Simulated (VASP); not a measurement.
# WS3 (Pm-3n) in VASP: single point with PBE

Aim: the single point of WS3 with PBE.

All numbers are computed with VASP 6.6.1; they aren't measurements. Logs are shortened: lines on timing, memory, paths and dates and some standing lists are left out, and cuts for length are marked.

### 1 The cell of the first run

The structure is cubic, space group Pm-3n (No. 223). Conventional cell: a = 4.915 Å, b = 4.915 Å, c = 4.915 Å, α = 90.00°, β = 90.00°, γ = 90.00°. Within 3.6 Å of W (site symmetry m-3) lie 12 S at 2.75 Å. Within 3.2 Å of S (site symmetry -4m2) lie 10 S at 2.46 to 3.01 Å and 4 W at 2.75 Å.

The cell was built from a structure type or drawn by symmetry, and may not be a known phase.

### 2 Single point, PBE

The input, INCAR:

```
PREC = Accurate ; ENCUT = 500
EDIFF = 1E-6 ; ISMEAR = 0
SIGMA = 0.15 ; LREAL = False
LASPH = True ; NELM = 120
ALGO = Normal ; ISIF = 2
LWAVE = False ; LCHARG = False
GGA = PE ; NBANDS = 42
GGA_COMPAT = False
```

The input, KPOINTS:

```
regular mesh
0
Gamma
  2 2 2
```

The input, POSCAR:

```
WS3
1.0
    4.9145185227      0.0000000000      0.0000000000
    0.0000000000      4.9145185227      0.0000000000
    0.0000000000      0.0000000000      4.9145185227
W S
2 6
Direct
    0.0000000000      0.0000000000      0.0000000000
    0.5000000000      0.5000000000      0.5000000000
    0.2500000000      0.0000000000      0.5000000000
    0.5000000000      0.7500000000      0.0000000000
    0.7500000000      0.0000000000      0.5000000000
    0.5000000000      0.2500000000      0.0000000000
    0.0000000000      0.5000000000      0.7500000000
    0.0000000000      0.5000000000      0.2500000000
```

Potentials or basis: VASP PAW PBE potentials, release 64 (W_sv, S).

Command:

```console
$ cat potpaw_PBE.64/W_sv/POTCAR potpaw_PBE.64/S/POTCAR > POTCAR
$ mpirun -np 1 vasp_std > vasp.out
```

OUTCAR:

```text
PREC = Accurate
   ENCUT = 500
   EDIFF = 1E-6
   ISMEAR = 0
   LREAL = False
   LASPH = True
   NELM = 120
   ISIF = 2
   GGA = PE

 ion  position               nearest neighbor table
   1  0.000  0.000  0.000-   3 2.75   4 2.75   5 2.75   6 2.75   7 2.75   8 2.75   3 2.75   5 2.75
                             7 2.75   8 2.75   4 2.75   6 2.75
   2  0.500  0.500  0.500-   3 2.75   4 2.75   5 2.75   6 2.75   7 2.75   8 2.75   4 2.75   6 2.75
                             3 2.75   5 2.75   7 2.75   8 2.75
   3  0.250  0.000  0.500-   5 2.46   5 2.46   1 2.75   1 2.75   2 2.75   2 2.75
   4  0.500  0.750  0.000-   6 2.46   6 2.46   1 2.75   2 2.75   2 2.75   1 2.75
   5  0.750  0.000  0.500-   3 2.46   3 2.46   1 2.75   1 2.75   2 2.75   2 2.75
   6  0.500  0.250  0.000-   4 2.46   4 2.46   1 2.75   2 2.75   2 2.75   1 2.75
   7  0.000  0.500  0.750-   8 2.46   8 2.46   1 2.75   2 2.75   1 2.75   2 2.75
   8  0.000  0.500  0.250-   7 2.46   7 2.46   1 2.75   2 2.75   1 2.75   2 2.75

  LATTYP: Found a simple cubic cell.
 ALAT       =     4.9145185227

  Lattice vectors:

 A1 = (   4.9145185227,   0.0000000000,   0.0000000000)
 A2 = (   0.0000000000,   4.9145185227,   0.0000000000)
 A3 = (   0.0000000000,   0.0000000000,   4.9145185227)

Analysis of symmetry for initial positions (statically):
=====================================================================
 Subroutine PRICEL returns:
 Original cell was already a primitive cell.

 Routine SETGRP: Setting up the symmetry group for a
 simple cubic supercell.

 Subroutine GETGRP returns: Found 48 space group operations
 (whereof 24 operations were pure point group operations)
 out of a pool of 48 trial point group operations.

The static configuration has the point symmetry T_h .
 The point group associated with its full space group is O_h .

Analysis of symmetry for dynamics (positions and initial velocities):
=====================================================================
 Subroutine PRICEL returns:
 Original cell was already a primitive cell.

 Routine SETGRP: Setting up the symmetry group for a
 simple cubic supercell.

 Subroutine GETGRP returns: Found 48 space group operations
 (whereof 24 operations were pure point group operations)
 out of a pool of 48 trial point group operations.

The dynamic configuration has the point symmetry T_h .
 The point group associated with its full space group is O_h .

 Subroutine INISYM returns: Found 48 space group operations
 (whereof 24 operations are pure point group operations),
 and found     1 'primitive' translations

----------------------------------------------------------------------------------------

                                     Primitive cell

  volume of cell :     118.6979

  direct lattice vectors                    reciprocal lattice vectors
     4.914518523  0.000000000  0.000000000     0.203478733  0.000000000  0.000000000
     0.000000000  4.914518523  0.000000000     0.000000000  0.203478733  0.000000000
     0.000000000  0.000000000  4.914518523     0.000000000  0.000000000  0.203478733

  length of vectors
     4.914518523  4.914518523  4.914518523     0.203478733  0.203478733  0.203478733

  position of ions in fractional coordinates (direct lattice)
     0.000000000  0.000000000  0.000000000
     0.500000000  0.500000000  0.500000000
     0.250000000  0.000000000  0.500000000
     0.500000000  0.750000000  0.000000000
     0.750000000  0.000000000  0.500000000
     0.500000000  0.250000000  0.000000000
     0.000000000  0.500000000  0.750000000
     0.000000000  0.500000000  0.250000000

  ion indices of the primitive-cell ions
   primitive index   ion index
                 1           1
                 2           2
                 3           3
                 4           4
                 5           5
                 6           6
                 7           7
                 8           8

----------------------------------------------------------------------------------------

 KPOINTS: regular mesh

Automatic generation of k-mesh.
 Grid dimensions read from file:
 generate k-points for:    2    2    2

 Generating k-lattice:

  Cartesian coordinates                     Fractional coordinates (reciprocal lattice)
     0.101739366  0.000000000  0.000000000     0.500000000  0.000000000  0.000000000
     0.000000000  0.101739366  0.000000000     0.000000000  0.500000000  0.000000000
     0.000000000  0.000000000  0.101739366     0.000000000  0.000000000  0.500000000

  Length of vectors
     0.101739366  0.101739366  0.101739366

  Shift w.r.t. Gamma in fractional coordinates (k-lattice)
     0.000000000  0.000000000  0.000000000

 Subroutine IBZKPT returns following result:
 ===========================================

 Found      4 irreducible k-points:

 Following reciprocal coordinates:
            Coordinates               Weight
  0.000000  0.000000  0.000000      1.000000
  0.500000  0.000000  0.000000      3.000000
  0.500000  0.500000  0.000000      3.000000
  0.500000  0.500000  0.500000      1.000000
   k-points           NKPTS =      4   k-points in BZ     NKDIM =      4   number of bands    NBANDS=     42
   number of dos      NEDOS =    301   number of ions     NIONS =      8
   total plane-waves  NPLWV =  46656
   dimension x,y,z NGX =    36 NGY =   36 NGZ =   36
   dimension x,y,z NGXF=    72 NGYF=   72 NGZF=   72
   ions per type =               2   6
   NGX,Y,Z   is equivalent  to a cutoff of  12.18, 12.18, 12.18 a.u.
   NGXF,Y,Z  is equivalent  to a cutoff of  24.36, 24.36, 24.36 a.u.
 SYSTEM =  unknown system
   PREC   = accura    normal or accurate (medium, high low for compatibility)
   ISTART =      0    job   : 0-new  1-cont  2-samecut
   ICHARG =      2    charge: 1-file 2-atom 10-const
   ISPIN  =      1    spin polarized calculation?
   LNONCOLLINEAR =      F non collinear calculations
   LSORBIT =      F    spin-orbit coupling
   LASPH  =      T    aspherical Exc in radial PAW
   ENCUT  =  500.0 eV  36.75 Ry    6.06 a.u.   8.96  8.96  8.96*2*pi/ulx,y,z
   NELM   =    120;   NELMIN=  2; NELMDL= -5     # of ELM steps
   EDIFF  = 0.1E-05   stopping-criterion for ELM
   LREAL  =      F    real-space projection
   EDIFFG = 0.1E-04   stopping-criterion for IOM
   NSW    =      0    number of steps for IOM
   IBRION =     -1    ionic relax: 0-MD 1-quasi-New 2-CG
   NFREE  =      0    steps in history (QN), initial steepest desc. (CG)
   ISIF   =      2    stress and relaxation
   ISYM   =      2    0-nonsym 1-usesym 2-fastsym
   POTIM  = 0.5000    time-step for ionic-motion
   TEBEG  =    0.0;   TEEND  =   0.0 temperature during run
   PSTRESS=    0.0 pullay stress
   NELECT =      64.0000    total number of electrons
   NUPDOWN=      -1.0000    fix difference up-down
   EMIN   =  10.00;   EMAX   =-10.00  energy-range for DOS
   EFERMI =   0.00;   METHOD = LEGACY
   ISMEAR =     0;   SIGMA  =   0.15  broadening in eV -4-tet -1-fermi 0-gaus
   EFERMI_NEDOS =   21; number of points for ismear=-14 and -15
   IALGO  =     38    algorithm
   IMIX   =      4    mixing-type and parameters
     AMIX     =   0.40;   BMIX     =  1.00
     AMIX_MAG =   1.60;   BMIX_MAG =  1.00
  volume/ion in A,a.u.               =      14.84       100.13
  Fermi-wavevector in a.u.,A,eV,Ry     =   1.332459  2.517982 24.156422  1.775447
  Thomas-Fermi vector in A             =   2.461392
   LORBIT       =      0    0 simple, 1 ext, 2 COOP (PROOUT), +10 PAW based schemes
   GGA     = PE    functional components
   LHFCALC =     F    Hartree Fock is set to
   AEXX    =    0.0000 exact exchange contribution
   IVDW    =     0    specifies the selected vdW correction
   LEPSILON=     F    determine dielectric tensor
   LRPA    =     F    only Hartree local field effects (RPA)
 non-spin polarized calculation
 Gauss-broadening in eV      SIGMA  =   0.15
  energy-cutoff  :      500.00
  volume of cell :      118.70
 maximum number of plane-waves:      3026
 NGX is ok and might be reduce to    36
   NGX = 17   NGY = 17   NGZ = 17

 number of electron      63.9999987 magnetization

 Free energy of the ion-electron system (eV)
  ---------------------------------------------------
  ext. energy  EPLUGINS =         0.00000000
  ---------------------------------------------------
  free energy    TOTEN  =       -46.81895630 eV

  energy without entropy =      -46.69404890  energy(sigma->0) =      -46.75650260

 E-fermi :   9.8144     XC(G=0): -12.1020

 val. band max:        9.6897025841   @ k =   0.5000   0.5000   0.0000
 cond. band min:       9.8375605086   @ k =   0.5000   0.5000   0.0000
 fundamental gap:      0.1478579245
 Fermi energy:         9.8143665722

 k-point     1 :       0.0000    0.0000    0.0000
  band No.  band energies     occupation
      1     -65.4115      2.00000
      2     -65.4112      2.00000
      3     -29.5128      2.00000
      4     -29.5128      2.00000
      5     -29.5128      2.00000
      6     -29.5039      2.00000
[... 34 lines left out ...]
     41      13.2639      0.00000
     42      13.7701      0.00000

 k-point     2 :       0.5000    0.0000    0.0000
  band No.  band energies     occupation
      1     -65.4114      2.00000
      2     -65.4114      2.00000
      3     -29.5104      2.00000
      4     -29.5104      2.00000
      5     -29.5083      2.00000
      6     -29.5083      2.00000
[... 34 lines left out ...]
     41      12.8912      0.00000
     42      12.8912      0.00000

 k-point     3 :       0.5000    0.5000    0.0000
  band No.  band energies     occupation
      1     -65.4114      2.00000
      2     -65.4114      2.00000
      3     -29.5167      2.00000
      4     -29.5166      2.00000
      5     -29.5081      2.00000
      6     -29.5081      2.00000
[... 34 lines left out ...]
     41      12.3793      0.00000
     42      14.0563      0.00000

 k-point     4 :       0.5000    0.5000    0.5000
  band No.  band energies     occupation
      1     -65.4114      2.00000
      2     -65.4114      2.00000
      3     -29.5101      2.00000
      4     -29.5101      2.00000
      5     -29.5101      2.00000
      6     -29.5101      2.00000
[... 34 lines left out ...]
     41      13.0716      0.00000
     42      13.0716      0.00000

------------------------ aborting loop because EDIFF is reached ----------------------------------------

  FORCE on cell =-STRESS in cart. coord.  units (eV):
  Direction    XX          YY          ZZ          XY          YZ          ZX
  --------------------------------------------------------------------------------------
  -------------------------------------------------------------------------------------
  Total       -0.2854580     -0.2854580     -0.2854580      0.0000000     -0.0000000      0.0000000
  in kB       -3.8530967     -3.8530967     -3.8530967      0.0000000     -0.0000000      0.0000000
  external PRESSURE =      -3.8530967 kB  Pullay stress =       0.0000000 kB

 VOLUME and BASIS-vectors are now :
 -----------------------------------------------------------------------------
  energy-cutoff  :      500.00
  volume of cell :      118.70
      direct lattice vectors                 reciprocal lattice vectors
     4.914518523  0.000000000  0.000000000     0.203478733  0.000000000  0.000000000
     0.000000000  4.914518523  0.000000000     0.000000000  0.203478733  0.000000000
     0.000000000  0.000000000  4.914518523     0.000000000  0.000000000  0.203478733

 POSITION                                       TOTAL-FORCE (eV/Angst)
 -----------------------------------------------------------------------------------
      0.00000      0.00000      0.00000         0.000000      0.000000     -0.000000
      2.45726      2.45726      2.45726         0.000000      0.000000     -0.000000
      1.22863      0.00000      2.45726        -0.000000      0.000000     -0.000000
      2.45726      3.68589      0.00000         0.000000     -0.000000      0.000000
      3.68589      0.00000      2.45726         0.000000     -0.000000      0.000000
      2.45726      1.22863      0.00000        -0.000000      0.000000     -0.000000
      0.00000      2.45726      3.68589         0.000000     -0.000000     -0.000000
      0.00000      2.45726      1.22863        -0.000000      0.000000      0.000000
 -----------------------------------------------------------------------------------
    total drift:                                0.000000      0.000000      0.000000

  FREE ENERGIE OF THE ION-ELECTRON SYSTEM (eV)
  ---------------------------------------------------
  free  energy   TOTEN  =       -46.8189562981 eV

  energy  without entropy=      -46.6940489031  energy(sigma->0) =      -46.75650260
```

Wall time 29 s (1 thread of Intel Xeon 8259CL, shared host); peak memory 0.2 GiB.

What came out:

```
Free energy            : -46.8190 eV
Pressure               : -0.4 GPa
Band gap on the k mesh : zero (bands 32 and 33 overlap by 1.25 eV)
```

Levels at points of the mesh, in eV from the Fermi level:
```csv
k point,band 29,band 30,band 31,band 32,band 33,band 34,band 35,band 36
"(0.00, 0.00, 0.00)",-2.13,0.45,0.45,1.28,1.28,2.64,2.69,2.82
"(0.50, 0.00, 0.00)",-0.67,-0.67,-0.37,-0.37,0.90,0.90,1.46,1.46
"(0.50, 0.50, 0.00)",-1.31,-0.86,-0.12,-0.12,0.02,0.02,0.02,1.51
"(0.50, 0.50, 0.50)",-2.88,-2.88,-2.88,-2.88,1.28,1.28,1.28,1.28
```

Caveat: the k points lie up to 0.64 Å⁻¹ apart, too coarse for converged energies and pressures of a metal; spin-orbit coupling is left out, which moves the levels of the heavy elements.
